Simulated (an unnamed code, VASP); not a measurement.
BeS5: VASP beside the unnamed code

```
Be S
1.0
     5.43193    0.00000    0.00000
    -2.71597    4.70419    0.00000
     0.00000    0.00000    5.98583
Be S
1 5
Direct
  0.00000 0.00000 0.50000
  0.33333 0.66667 0.33996
  0.66667 0.33333 0.33996
  0.66667 0.33333 0.66004
  0.33333 0.66667 0.66004
  0.00000 0.00000 0.00000
```

Alike in both runs: task relaxation of cell and atoms; functional PBE; k mesh 6 × 6 × 4; occupations gaussian, width 0.1 eV; no spin polarisation.

|  | VASP | unnamed code |
| --- | --- | --- |
| version | VASP 6.6.1 | unnamed code |
| potentials or method | VASP PAW PBE potentials, release 64 (Be, S), cutoff 600 eV | scalar-relativistic, plane waves, PAW |
| valence electrons in the cell | 32 | 32 |

```csv
,VASP,unnamed code,unnamed code less VASP
"gap on the k mesh at the Fermi level, each at its own relaxed structure (eV)",none,none,-
relaxed volume (Å³/atom),18.98,19.02,+0.045
relaxed cell length with the largest relative difference (Å),5.386,5.393,+0.0061
```

A gap of «none» marks a metal or a gap that the smearing closes.

Noted on VASP's run: the volume moved by over 15 %.

How long it took:

- unnamed code: 44 s of wall time on 1 thread of an Intel Xeon Platinum 8259CL (Skylake/Cascade Lake), started by `dft run input.yaml --threads 1 --pin off --max-ram 2560MiB --backend cpu --events-out ev --progress --plain --runs-dir out`.

Each run was timed once on a host shared with other jobs, which can slow it. The unnamed code's time covers its whole relaxation, of 11 steps. The unnamed code was a development build. These times show the scale of the cost.
